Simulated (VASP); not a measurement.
# GaSb in VASP: single point with PBE

Aim: the single point of GaSb with PBE.

All numbers are computed with VASP 6.6.1; they aren't measurements. Logs are shortened: lines on timing, memory, paths and dates and some standing lists are left out, and cuts for length are marked.

## Step 1: The cell of the first run

The cell holds a slab with vacuum, 6 atoms: a = 4.326 Å, b = 4.326 Å, c = 29.988 Å, α = 90.00°, β = 90.00°, γ = 90.00°.

## Step 2: Single point, PBE

Contents of INCAR:

```
SYSTEM = GaSb
ALGO = Normal
DIPOL = 0.5 0.5 0.463
EDIFF = 1E-6
ENCUT = 400
GGA = PE
GGA_COMPAT = .FALSE.
IDIPOL = 3
ISIF = 2
ISMEAR = 0
LASPH = .TRUE.
LCHARG = .FALSE.
LDIPOL = .TRUE.
LREAL = .FALSE.
LWAVE = .FALSE.
NBANDS = 36
NELM = 120
NELMDL = -8
PREC = Accurate
SIGMA = 0.05
```

Contents of KPOINTS:

```
k-points
0
G
  6 6 1
  0 0 0
```

Contents of POSCAR:

```
GaSb
1.0
    4.3260792900      0.0000000000      0.0000000000
    0.0000000000      4.3260792900      0.0000000000
    0.0000000000      0.0000000000     29.9875002500
Sb Ga
3 3
Direct
    0.0000000000      0.5000000000      0.3334722773
    0.5000000000      0.0000000000      0.4354814520
    0.0000000000      0.5000000000      0.5418398778
    0.5000000000      0.5000000000      0.3844768690
    0.0000000000      0.0000000000      0.4885168251
    0.5000000000      0.5000000000      0.5948385073
```

Potentials or basis: VASP PAW PBE potentials, release 64 (Sb, Ga_d).

The run is started by

```
$ cat potpaw_PBE.64/Sb/POTCAR potpaw_PBE.64/Ga_d/POTCAR > POTCAR
$ mpirun -np 1 vasp_std > vasp.out
```

OUTCAR:

```text
SYSTEM = GaSb
   EDIFF = 1E-6
   ENCUT = 400
   GGA = PE
   ISIF = 2
   ISMEAR = 0
   LASPH = .TRUE.
   LREAL = .FALSE.
   NELM = 120
   NELMDL = -8
   PREC = Accurate

 ion  position               nearest neighbor table
   1  0.000  0.500  0.333-   4 2.65   4 2.65
   2  0.500  0.000  0.435-   4 2.65   4 2.65   5 2.68   5 2.68
   3  0.000  0.500  0.542-   6 2.68   6 2.68   5 2.69   5 2.69
   4  0.500  0.500  0.384-   2 2.65   2 2.65   1 2.65   1 2.65
   5  0.000  0.000  0.489-   2 2.68   2 2.68   3 2.69   3 2.69
   6  0.500  0.500  0.595-   3 2.68   3 2.68

  LATTYP: Found a simple tetragonal cell.
 ALAT       =     4.3260792900
 C/A-ratio  =     6.9317962616

  Lattice vectors:

 A1 = (   4.3260792900,   0.0000000000,   0.0000000000)
 A2 = (   0.0000000000,   4.3260792900,   0.0000000000)
 A3 = (   0.0000000000,   0.0000000000,  29.9875002500)

Analysis of symmetry for initial positions (statically):
=====================================================================
 Subroutine PRICEL returns:
 Original cell was already a primitive cell.

 Routine SETGRP: Setting up the symmetry group for a
 simple tetragonal supercell.

 Subroutine GETGRP returns: Found  4 space group operations
 (whereof  4 operations were pure point group operations)
 out of a pool of 16 trial point group operations.

The static configuration has the point symmetry C_2v.

Analysis of symmetry for dynamics (positions and initial velocities):
=====================================================================
 Subroutine PRICEL returns:
 Original cell was already a primitive cell.

 Routine SETGRP: Setting up the symmetry group for a
 simple tetragonal supercell.

 Subroutine GETGRP returns: Found  4 space group operations
 (whereof  4 operations were pure point group operations)
 out of a pool of 16 trial point group operations.

The dynamic configuration has the point symmetry C_2v.

 Subroutine INISYM returns: Found  4 space group operations
 (whereof  4 operations are pure point group operations),
 and found     1 'primitive' translations

----------------------------------------------------------------------------------------

                                     Primitive cell

  volume of cell :     561.2149

  direct lattice vectors                    reciprocal lattice vectors
     4.326079290  0.000000000  0.000000000     0.231156189  0.000000000  0.000000000
     0.000000000  4.326079290  0.000000000     0.000000000  0.231156189  0.000000000
     0.000000000  0.000000000 29.987500250     0.000000000  0.000000000  0.033347228

  length of vectors
     4.326079290  4.326079290 29.987500250     0.231156189  0.231156189  0.033347228

  position of ions in fractional coordinates (direct lattice)
     0.000000000  0.500000000  0.333472277
     0.500000000  0.000000000  0.435481452
     0.000000000  0.500000000  0.541839878
     0.500000000  0.500000000  0.384476869
     0.000000000  0.000000000  0.488516825
     0.500000000  0.500000000  0.594838507

  ion indices of the primitive-cell ions
   primitive index   ion index
                 1           1
                 2           2
                 3           3
                 4           4
                 5           5
                 6           6

----------------------------------------------------------------------------------------

 KPOINTS: k-points

Automatic generation of k-mesh.
 Grid dimensions read from file:
 generate k-points for:    6    6    1

 Generating k-lattice:

  Cartesian coordinates                     Fractional coordinates (reciprocal lattice)
     0.038526031  0.000000000  0.000000000     0.166666667  0.000000000  0.000000000
     0.000000000  0.038526031  0.000000000     0.000000000  0.166666667  0.000000000
     0.000000000  0.000000000  0.033347228     0.000000000  0.000000000  1.000000000

  Length of vectors
     0.038526031  0.038526031  0.033347228

  Shift w.r.t. Gamma in fractional coordinates (k-lattice)
     0.000000000  0.000000000  0.000000000

 Subroutine IBZKPT returns following result:
 ===========================================

 Found     16 irreducible k-points:

 Following reciprocal coordinates:
            Coordinates               Weight
  0.000000  0.000000  0.000000      1.000000
  0.166667  0.000000  0.000000      2.000000
  0.000000  0.166667  0.000000      2.000000
  0.333333  0.000000  0.000000      2.000000
  0.000000  0.333333  0.000000      2.000000
  0.500000  0.000000  0.000000      1.000000
[... 8 lines left out ...]
 -0.333333  0.500000  0.000000      2.000000
  0.500000  0.500000  0.000000      1.000000
   k-points           NKPTS =     16   k-points in BZ     NKDIM =     16   number of bands    NBANDS=     36
   number of dos      NEDOS =    301   number of ions     NIONS =      6
   total plane-waves  NPLWV = 153664
   dimension x,y,z NGX =    28 NGY =   28 NGZ =  196
   dimension x,y,z NGXF=    56 NGYF=   56 NGZF=  392
   ions per type =               3   3
   NGX,Y,Z   is equivalent  to a cutoff of  10.76, 10.76, 10.87 a.u.
   NGXF,Y,Z  is equivalent  to a cutoff of  21.52, 21.52, 21.73 a.u.
 SYSTEM =  GaSb
   PREC   = accura    normal or accurate (medium, high low for compatibility)
   ISTART =      0    job   : 0-new  1-cont  2-samecut
   ICHARG =      2    charge: 1-file 2-atom 10-const
   ISPIN  =      1    spin polarized calculation?
   LNONCOLLINEAR =      F non collinear calculations
   LSORBIT =      F    spin-orbit coupling
   LASPH  =      T    aspherical Exc in radial PAW
   ENCUT  =  400.0 eV  29.40 Ry    5.42 a.u.   7.05  7.05 48.90*2*pi/ulx,y,z
   NELM   =    120;   NELMIN=  2; NELMDL= -8     # of ELM steps
   EDIFF  = 0.1E-05   stopping-criterion for ELM
   LREAL  =      F    real-space projection
   EDIFFG = 0.1E-04   stopping-criterion for IOM
   NSW    =      0    number of steps for IOM
   IBRION =     -1    ionic relax: 0-MD 1-quasi-New 2-CG
   NFREE  =      0    steps in history (QN), initial steepest desc. (CG)
   ISIF   =      2    stress and relaxation
   ISYM   =      2    0-nonsym 1-usesym 2-fastsym
   POTIM  = 0.5000    time-step for ionic-motion
   TEBEG  =    0.0;   TEEND  =   0.0 temperature during run
   PSTRESS=    0.0 pullay stress
   NELECT =      54.0000    total number of electrons
   NUPDOWN=      -1.0000    fix difference up-down
   EMIN   =  10.00;   EMAX   =-10.00  energy-range for DOS
   EFERMI =   0.00;   METHOD = LEGACY
   ISMEAR =     0;   SIGMA  =   0.05  broadening in eV -4-tet -1-fermi 0-gaus
   EFERMI_NEDOS =   21; number of points for ismear=-14 and -15
   IALGO  =     38    algorithm
   IMIX   =      4    mixing-type and parameters
     AMIX     =   0.40;   BMIX     =  1.00
     AMIX_MAG =   1.60;   BMIX_MAG =  1.00
  volume/ion in A,a.u.               =      93.54       631.21
  Fermi-wavevector in a.u.,A,eV,Ry     =   0.750176  1.417627  7.656864  0.562764
  Thomas-Fermi vector in A             =   1.846866
   LORBIT       =      0    0 simple, 1 ext, 2 COOP (PROOUT), +10 PAW based schemes
   GGA     = PE    functional components
   LHFCALC =     F    Hartree Fock is set to
   AEXX    =    0.0000 exact exchange contribution
   IVDW    =     0    specifies the selected vdW correction
   LEPSILON=     F    determine dielectric tensor
   LRPA    =     F    only Hartree local field effects (RPA)
 non-spin polarized calculation
 Gauss-broadening in eV      SIGMA  =   0.05
  energy-cutoff  :      400.00
  volume of cell :      561.21
 maximum number of plane-waves:     10244
   NGX = 15   NGY = 15   NGZ = 97

 dipolmoment           0.000000      0.000000      0.059106 electrons x Angstroem

 number of electron      54.0000056 magnetization

 dipolmoment           0.000000      0.000000     -0.100537 electrons x Angstroem

 Free energy of the ion-electron system (eV)
  ---------------------------------------------------
  ext. energy  EPLUGINS =         0.00000000
  ---------------------------------------------------
  free energy    TOTEN  =       -19.59969197 eV

  energy without entropy =      -19.59749515  energy(sigma->0) =      -19.59859356

 E-fermi :  -1.9132     XC(G=0):  -3.3978

 val. band max:       -1.9971929970   @ k =   0.3333   0.0000   0.0000
 cond. band min:      -1.9086291503   @ k =   0.0000   0.1667   0.0000
 fundamental gap:      0.0885638467
 Fermi energy:        -1.9131910286

 k-point     1 :       0.0000    0.0000    0.0000
  band No.  band energies     occupation
      1     -16.7716      2.00000
      2     -16.7207      2.00000
      3     -16.7190      2.00000
      4     -16.7052      2.00000
      5     -16.7033      2.00000
      6     -16.6892      2.00000
[... 28 lines left out ...]
     35       1.8458      0.00000
     36       2.2526      0.00000

 k-point     2 :       0.1667    0.0000    0.0000
  band No.  band energies     occupation
      1     -16.7686      2.00000
      2     -16.7202      2.00000
      3     -16.7179      2.00000
      4     -16.7075      2.00000
      5     -16.7021      2.00000
      6     -16.6941      2.00000
[... 28 lines left out ...]
     35       2.1361      0.00000
     36       2.3917      0.00000

 k-point     3 :       0.0000    0.1667    0.0000
  band No.  band energies     occupation
      1     -16.7710      2.00000
      2     -16.7225      2.00000
      3     -16.7171      2.00000
      4     -16.7056      2.00000
      5     -16.7039      2.00000
      6     -16.6888      2.00000
[... 28 lines left out ...]
     35       1.9761      0.00000
     36       2.4027      0.00000

 k-point     4 :       0.3333    0.0000    0.0000
  band No.  band energies     occupation
      1     -16.7620      2.00000
      2     -16.7188      2.00000
      3     -16.7158      2.00000
      4     -16.7108      2.00000
      5     -16.7041      2.00000
      6     -16.7012      2.00000
[... 28 lines left out ...]
     35       2.5407      0.00000
     36       3.0699      0.00000

 k-point     5 :       0.0000    0.3333    0.0000
  band No.  band energies     occupation
      1     -16.7701      2.00000
      2     -16.7239      2.00000
      3     -16.7191      2.00000
      4     -16.7052      2.00000
      5     -16.7020      2.00000
      6     -16.6878      2.00000
[... 343 lines left out ...]
 k-point    14 :       0.5000    0.3333    0.0000
  band No.  band energies     occupation
      1     -16.7528      2.00000
      2     -16.7353      2.00000
      3     -16.7204      2.00000
      4     -16.7111      2.00000
      5     -16.7096      2.00000
      6     -16.6879      2.00000
[... 28 lines left out ...]
     35       2.8277      0.00000
     36       3.6679      0.00000

 k-point    15 :      -0.3333    0.5000    0.0000
  band No.  band energies     occupation
      1     -16.7583      2.00000
      2     -16.7333      2.00000
      3     -16.7210      2.00000
      4     -16.7094      2.00000
      5     -16.7076      2.00000
      6     -16.6849      2.00000
[... 28 lines left out ...]
     35       2.7640      0.00000
     36       3.4810      0.00000

 k-point    16 :       0.5000    0.5000    0.0000
  band No.  band energies     occupation
      1     -16.7510      2.00000
      2     -16.7402      2.00000
      3     -16.7212      2.00000
      4     -16.7107      2.00000
      5     -16.7103      2.00000
      6     -16.6840      2.00000
[... 28 lines left out ...]
     35       3.0198      0.00000
     36       3.1411      0.00000

------------------------ aborting loop because EDIFF is reached ----------------------------------------

 vacuum level on the upper side and lower side of the slab       (xc-potential included)        -0.487         0.465

  FORCE on cell =-STRESS in cart. coord.  units (eV):
  Direction    XX          YY          ZZ          XY          YZ          ZX
  --------------------------------------------------------------------------------------
  -------------------------------------------------------------------------------------
  Total        0.6843638     -0.0356021      1.1531013      0.0000000      0.0000000      0.0000000
  in kB        1.9537473     -0.1016383      3.2919167      0.0000000      0.0000000      0.0000000
  external PRESSURE =       1.7146753 kB  Pullay stress =       0.0000000 kB

 VOLUME and BASIS-vectors are now :
 -----------------------------------------------------------------------------
  energy-cutoff  :      400.00
  volume of cell :      561.21
      direct lattice vectors                 reciprocal lattice vectors
     4.326079290  0.000000000  0.000000000     0.231156189  0.000000000  0.000000000
     0.000000000  4.326079290  0.000000000     0.000000000  0.231156189  0.000000000
     0.000000000  0.000000000 29.987500250     0.000000000  0.000000000  0.033347228

 POSITION                                       TOTAL-FORCE (eV/Angst)
 -----------------------------------------------------------------------------------
      0.00000      2.16304     10.00000         0.000000      0.000000     -0.174923
      2.16304      0.00000     13.05900         0.000000      0.000000      0.520913
      0.00000      2.16304     16.24842         0.000000      0.000000     -0.283511
      2.16304      2.16304     11.52950         0.000000      0.000000     -0.250581
      0.00000      0.00000     14.64940         0.000000      0.000000     -0.126868
      2.16304      2.16304     17.83772         0.000000      0.000000      0.314970
 -----------------------------------------------------------------------------------
    total drift:                                0.000000      0.000000     -0.000428

  FREE ENERGIE OF THE ION-ELECTRON SYSTEM (eV)
  ---------------------------------------------------
  free  energy   TOTEN  =       -19.5996919673 eV

  energy  without entropy=      -19.5974951481  energy(sigma->0) =      -19.59859356

 vacuum level on the upper side and lower side of the slab         2.315         3.291
```

It took 6.6 min on 1 thread of Intel Xeon (Emerald Rapids), shared host; peak memory 0.48 GiB.

What came out:

```yaml
Free_energy: -19.5997 eV
Largest_force: 0.521 eV/Å
Band_gap_on_the_k_mesh: zero (bands 27 and 28 overlap by 0.93 eV)
```

Forces in eV/Å, atoms in the order of the input:
```
Sb   0.000  0.000 -0.175
Sb   0.000  0.000  0.521
Sb   0.000  0.000 -0.284
Ga   0.000  0.000 -0.251
Ga   0.000  0.000 -0.127
Ga   0.000  0.000  0.315
```

Caveat: spin-orbit coupling is left out, which moves the levels of the heavy elements.

The gap in the log of VASP goes by the Fermi energy; the results here count the filled bands.